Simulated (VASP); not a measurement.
A run of VASP 6.6.1 is set up as follows.

The input INCAR:

```
PREC = Accurate
ENCUT = 520
EDIFF = 1E-6
ISMEAR = -1
SIGMA = 0.1
LREAL = F
LASPH = T
NELM = 80
ALGO = Normal
ISIF = 2
LWAVE = F
LCHARG = F
GGA = PE
NBANDS = 32
```

The input KPOINTS:

```
regular mesh
0
Gamma
  9 5 9
```

File POSCAR:

```
VAu
1.0
    1.4104010000      0.8142950000      4.6110880000
   -2.8208020000      1.6285910000      9.2221760000
    0.0000000000     -1.6285910000      4.6110880000
V Au
2 2
Direct
    0.5000000000      0.2500000000      0.5000000000
    0.5000000000      0.7500000000      0.5000000000
    0.0000000000      0.0000000000      0.0000000000
    0.0000000000      0.5000000000      0.0000000000
```

Potentials or basis: VASP PAW PBE potentials, release 64 (V_sv, Au).

Launch:

```bash
$ cat potpaw_PBE.64/V_sv/POTCAR potpaw_PBE.64/Au/POTCAR > POTCAR
$ mpirun -np 1 vasp_std > vasp.out
```

Predict the band gap on the k mesh.

zero (band 24 reaches 9.98 eV, above the bottom of band 25 at 9.34 eV).

Predict the pressure.

-1.5 GPa.

Stress tensor (GPa, compression positive):
```
-2.12 -0.25 -0.07
-0.25 -2.40  0.04
-0.07  0.04 -0.03
```

Caveat: spin-orbit coupling is left out, which moves the levels of the heavy elements.

The PBE single point behind this (4 atoms in its input) took 7.3 min on one MPI rank of Intel Xeon Platinum 8175M (Skylake/Cascade Lake). The host was shared, so the time is rough.
